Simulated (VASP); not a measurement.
Hf2HS2, 5 atoms in the cell. The cell holds a slab with vacuum, 5 atoms: a = 3.398 Å, b = 3.452 Å, c = 20.892 Å, α = 90.00°, β = 90.00°, γ = 90.00°. 

| Quantity | Value |
| --- | --- |
| Program | VASP 6.6.1 |
| Task | single point |
| Functional | PBE |
| Potentials or basis | VASP PAW PBE potentials, release 64 (S, Hf_pv, H) |
| Cutoff | 400 eV |
| k mesh | 8 × 8 × 1 |
| Occupations | gaussian, width 0.1 eV |
| Spin | collinear spin |
| Starting moments | [0.0, 0.0, 0.0, 0.0, 1.0] μB |
| Dipole correction | yes |
| Further INCAR settings | ALGO = Normal; EDIFF = 1e-06; NBANDS = 28; NELMDL = -8 |

Potentials or basis: VASP PAW PBE potentials, release 64 (S, Hf_pv, H).

Launch:

```bash
$ cat potpaw_PBE.64/S/POTCAR potpaw_PBE.64/Hf_pv/POTCAR potpaw_PBE.64/H/POTCAR > POTCAR
$ mpirun -np 1 vasp_std > vasp.out
```

Hardware: 1 thread of Intel(R) Xeon(R) 6975P-C (Granite Rapids) (shared host).

How long does it take, and how much memory?

It took 5 min on 1 thread of Intel(R) Xeon(R) 6975P-C (Granite Rapids), with other jobs on the host, peak memory 0.48 GiB. Counts: scf iterations 42, k points 34.
